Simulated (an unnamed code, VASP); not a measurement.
## MnO in VASP and in the unnamed code

File INCAR:

```
PREC = Accurate ; ENCUT = 600
EDIFF = 1E-6 ; ISMEAR = -1
SIGMA = 0.03 ; LREAL = F
LASPH = T ; NELM = 200
ALGO = Normal ; ISIF = 2
LWAVE = F ; LCHARG = F
ISPIN = 2 ; MAGMOM = 4.44 4.44 0.25 0.25
LORBIT = 11 ; LMAXMIX = 4
GGA = PE ; NBANDS = 31
GGA_COMPAT = F
```

File KPOINTS:

```
regular mesh
0
Gamma
  8 8 8
```

POSCAR

```
MnO
1.0
    4.4448000000      2.2224000000      2.2224000000
    2.2224000000      4.4448000000      2.2224000000
    2.2224000000      2.2224000000      4.4448000000
Mn O
2 2
Direct
    0.0000000000      0.0000000000      0.0000000000
    0.5000000000      0.5000000000      0.5000000000
    0.2500000000      0.2500000000      0.2500000000
    0.7500000000      0.7500000000      0.7500000000
```

Input for the unnamed code:

```yaml
crystal:
  lattice:
    - [4.4448, 2.2224, 2.2224]
    - [2.2224, 4.4448, 2.2224]
    - [2.2224, 2.2224, 4.4448]
  atoms:
    - { symbol: Mn, position: [0.0, 0.0, 0.0] }
    - { symbol: Mn, position: [0.5, 0.5, 0.5] }
    - { symbol: O, position: [0.25, 0.25, 0.25] }
    - { symbol: O, position: [0.75, 0.75, 0.75] }
hamiltonian:
  xc: pbe
  pseudopotentials: { kind: paw }
basis:
  ecutwfc: 420
kpoints:
  mp_grid: { grid: [8, 8, 8] }
scf:
  occupations: { method: fermi_dirac, width: 0.03 }
  lower_state_search: "off"
output:
  forces: true
  stress: true
magnetization:
  spin_polarized: true
```

Alike in both runs: task single point; functional PBE; k mesh 8 × 8 × 8; occupations fermi-dirac, width 0.03 eV; collinear spin.

|  | VASP | unnamed code |
| --- | --- | --- |
| version | VASP 6.6.1 | unnamed code |
| potentials or method | VASP PAW PBE potentials, release 64 (Mn_pv, O) | PAW, plane waves, scalar-relativistic |
| plane-wave cutoff (eV) | 600 | 420 |
| valence electrons in the cell | 38 | 42 |

VASP gave:

* pressure (GPa): -0.4
* net moment per atom (μB): 2.38
* size of the moment on the site where the two differ most (μB): 4.32

What did the unnamed code give for the same quantities?

Pressure (GPa): -0.5; net moment per atom (μB): 2.38; size of the moment on the site where the two differ most (μB): 4.04.

Site moments also hang on the region over which each program counts them. VASP's potentials hold 38 valence electrons a cell and the unnamed code's 42, so a difference there can come from the potentials and not from the codes. The unnamed code's warnings: no starting moments.
